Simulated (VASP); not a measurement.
Write the native input for VASP 6.6.1 that does the following.

| Quantity | Value |
| --- | --- |
| Task | single point |
| Functional | RPBE |
| Potentials or basis | VASP PAW PBE potentials, release 64 (Mn_pv) |
| Cutoff | 500 eV |
| k mesh | 15 × 15 × 15 |
| Occupations | fermi-dirac, width 0.05 eV |
| Spin | collinear spin, ferromagnetic start |
| Starting moments | [0.597] μB |
| Dipole correction | no |
| Further INCAR settings | ALGO = Normal; EDIFF = 1e-06; NBANDS = 16 |

The structure of Mn lies in POSCAR:

```
Mn
1.0
    2.3092310020      0.0000000000      0.0000000000
    0.0000000000      2.3092310020      0.0000000000
    0.0000000000      0.0000000000      2.3092310020
Mn
1
Direct
    0.0000000000      0.0000000000      0.0000000000
```

This isn't the form of Mn at room conditions, which is a 58-atom cubic cell.

These files were run (other wordings do the same):

INCAR

```
PREC = Accurate ; ENCUT = 500
EDIFF = 1E-6 ; ISMEAR = -1
SIGMA = 0.05 ; LREAL = F
LASPH = T ; NELM = 200
ALGO = Normal ; ISIF = 2
LWAVE = F ; LCHARG = F
ISPIN = 2 ; MAGMOM = 0.597
LORBIT = 11 ; LMAXMIX = 4
GGA = RP ; NBANDS = 16
GGA_COMPAT = F
```

KPOINTS

```
regular mesh
0
Gamma
  15 15 15
```

Potentials or basis: VASP PAW PBE potentials, release 64 (Mn_pv).

Command:

```bash
$ cat potpaw_PBE.64/Mn_pv/POTCAR > POTCAR
$ mpirun -np 1 vasp_std > vasp.out
```

It gave:

The pressure is 0.1 GPa. The net moment is 0.64 μB per cell and the site moments are Mn +0.64 μB. The valence electrons inside the program's atomic spheres are Mn 11.94.

Caveat: the PAW data sets were made with another functional, which shifts forces and pressure a little.

Wall time 46 s on 1 thread of Intel Xeon 8481C, with other jobs on the host, peak memory 0.15 GiB.
